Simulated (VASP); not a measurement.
Input of a VASP 6.6.1 run:

The input INCAR:

```
SYSTEM = SiC
PREC = Accurate
ENCUT = 600
EDIFF = 1E-6
ISMEAR = 0
SIGMA = 0.05
LREAL = .False.
LASPH = .True.
NELM = 120
ALGO = Normal
ISIF = 2
LWAVE = .False.
LCHARG = .False.
GGA = PE
NBANDS = 11
GGA_COMPAT = .False.
```

KPOINTS

```
regular mesh
0
Gamma
  18 18 18
  0 0 0
```

The input POSCAR:

```
SiC
1.0
    0.0000000000      2.1947105103      2.1947105103
    2.1947105103      0.0000000000      2.1947105103
    2.1947105103      2.1947105103      0.0000000000
Si C
1 1
Direct
    0.0000000000      0.0000000000      0.0000000000
    0.2500000000      0.2500000000      0.2500000000
```

Potentials or basis: VASP PAW PBE potentials, release 64 (Si, C).

Command:

```console
$ cat potpaw_PBE.64/Si/POTCAR potpaw_PBE.64/C/POTCAR > POTCAR
$ mpirun -np 1 vasp_std > vasp.out
```

Question: Estimate the band gap on the k mesh.

Answer: 1.38 eV (least direct gap 4.52 eV).

Question: Estimate the pressure.

Answer: -1.6 GPa.

A k mesh can miss the band edges. A hybrid or GW would open this gap; PBE tends to underestimate it.

The PBE single point behind this (2 atoms in its input) took 47 s of wall time on one MPI rank of Intel Xeon 8481C. The host was shared with other jobs.
